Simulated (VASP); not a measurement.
Write the native input for VASP 6.6.1 that does the following.

| Quantity | Value |
| --- | --- |
| Task | single point |
| Functional | LDA |
| Potentials or basis | VASP PAW LDA potentials, release 64 (Hf_pv, B) |
| Cutoff | 500 eV |
| k mesh | 15 × 15 × 12 |
| Occupations | fermi-dirac, width 0.15 eV |
| Spin | no spin polarisation |
| Dipole correction | no |
| Further INCAR settings | ALGO = Normal; EDIFF = 1e-06; NBANDS = 15 |

The structure of HfB2 lies in POSCAR:

```
HfB2
1.0
    3.1037270482      0.0000000000      0.0000000000
   -1.5518635241      2.6879064701      0.0000000000
    0.0000000000      0.0000000000      3.4212829150
Hf B
1 2
Direct
    0.0000000000      0.0000000000      0.0000000000
    0.3333333333      0.6666666667      0.5000000000
    0.6666666667      0.3333333333      0.5000000000
```

The input as run:

INCAR

```
PREC     = Accurate       # precision mode
ENCUT    = 500            # plane-wave cutoff, eV
EDIFF    = 1E-6           # SCF threshold, eV
ISMEAR   = -1             # smearing method
SIGMA    = 0.15           # smearing width, eV
LREAL    = False          # projectors in reciprocal space
LASPH    = True           # aspherical terms in the spheres
NELM     = 120            # most SCF steps
ALGO     = Normal         # electronic algorithm
ISIF     = 2              # what is computed and relaxed
LWAVE    = False          # write WAVECAR
LCHARG   = False          # write CHGCAR
GGA      = CA             # functional
NBANDS   = 15             # bands
GGA_COMPAT= False
```

KPOINTS

```
Automatic mesh
0
Gamma
  15 15 12
```

Potentials or basis: VASP PAW LDA potentials, release 64 (Hf_pv, B).

Command:

```sh
$ cat potpaw_LDA.64/Hf_pv/POTCAR potpaw_LDA.64/B/POTCAR > POTCAR
$ mpirun -np 1 vasp_std > vasp.out
```

Results of the run:

The pressure is 0.7 GPa and the band gap on the k mesh is zero (bands 8 and 9 overlap by 1.02 eV).

Caveat: spin-orbit coupling is left out, which moves the levels of the heavy elements.

It took 48 s on 1 thread of Intel Xeon 8259CL (shared host), peak memory 0.2 GiB.
